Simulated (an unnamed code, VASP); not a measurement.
One calculation of AlNi3, two programs

```
Al Ni
1.0
     0.00000    2.71518    2.71518
     2.71518    0.00000    2.71518
     2.71518    2.71518    0.00000
Al Ni
1 3
Direct
  0.50000 0.50000 0.50000
  0.25000 0.25000 0.25000
  0.00000 0.00000 0.00000
  0.75000 0.75000 0.75000
```

Alike in both runs: task single point; functional r2SCAN; k mesh 14 × 14 × 14; occupations gaussian, width 0.1 eV; no spin polarisation.

|  | VASP | unnamed code |
| --- | --- | --- |
| version | VASP 6.6.1 | unnamed code |
| potentials or method | VASP PAW PBE potentials, release 64 (Al, Ni) | scalar-relativistic, plane waves, PAW |
| plane-wave cutoff (eV) | 520 | 500 |
| valence electrons in the cell | 33 | 57 |

```tsv
	VASP	unnamed code	unnamed code less VASP
gap on the k mesh at the Fermi level (eV)	none	none	-
pressure (GPa)	23.5	23.5	-0.08
```

VASP's potentials were made for PBE, not for r2SCAN. A gap of «none» marks a metal or a gap that the smearing closes. The functional is the same, so the differences come from potentials, cutoffs and numerics. VASP's potentials hold 33 valence electrons a cell and the unnamed code's 57, so a difference there can come from the potentials and not from the codes.

How long it took:

- unnamed code: 38 s of wall time on 1 thread of an Intel Xeon at 2.5 GHz (Skylake/Cascade Lake), started by `dft run input.yaml --threads 1 --pin off --max-ram 2560MiB --backend cpu --events-out ev --progress --plain --runs-dir out`.

Each run was timed once on a host shared with other jobs, which can slow it. A time includes anything else that the run computed. The unnamed code was a development build. These times show the scale of the cost.
